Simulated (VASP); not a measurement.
Write the native input for VASP 6.6.1 that does the following.

```yaml
Task: single point
Functional: LDA
Potentials_or_basis: VASP PAW LDA potentials, release 64 (Ga_d, N)
Cutoff: 520 eV
k_mesh: 8 × 5 × 1
Occupations: fermi-dirac, width 0.02 eV
Spin: no spin polarisation
Dipole_correction: no
Further_INCAR_settings: ALGO = Normal; EDIFF = 1e-06; NBANDS = 46
```

The structure of GaN lies in POSCAR:

```
GaN
1.0
    3.1516728568      0.0000000000      0.0000000000
    0.0000000000      5.1380245888      0.0000000000
    0.0000000000      0.0000000000     19.6392000000
Ga N
4 4
Direct
    0.0000000000      0.0836996701      0.4237263035
    0.5000000000      0.5592037065      0.4440537786
    0.5000000000      0.0592047350      0.5559463162
    0.0000000000      0.5837007103      0.5762737902
    0.0000000000      0.4294104314      0.4090859379
    0.5000000000      0.9276840981      0.4523548405
    0.5000000000      0.4276850967      0.5476451745
    0.0000000000      0.9294115519      0.5909138586
```

The input as run:

INCAR

```
PREC     = Accurate       # precision mode
ENCUT    = 520            # plane-wave cutoff, eV
EDIFF    = 1E-6           # SCF threshold, eV
ISMEAR   = -1             # smearing method
SIGMA    = 0.02           # smearing width, eV
LREAL    = False          # projectors in reciprocal space
LASPH    = True           # aspherical terms in the spheres
NELM     = 100            # most SCF steps
ALGO     = Normal         # electronic algorithm
ISIF     = 2              # what is computed and relaxed
LWAVE    = False          # write WAVECAR
LCHARG   = False          # write CHGCAR
NBANDS   = 46             # bands
```

KPOINTS

```
regular mesh
0
Gamma
  8 5 1
```

Potentials or basis: VASP PAW LDA potentials, release 64 (Ga_d, N).

Run with:

```sh
$ cat potpaw_LDA.64/Ga_d/POTCAR potpaw_LDA.64/N/POTCAR > POTCAR
$ mpirun -np 1 vasp_std > vasp.out
```

Results of the run:

```
Largest force          : 0.068 eV/Å
Band gap on the k mesh : 2.00 eV (least direct gap 2.04 eV)
```

Run time: 13 min on 1 thread of Intel Xeon 8259CL, on a shared host, peak memory 0.38 GiB.
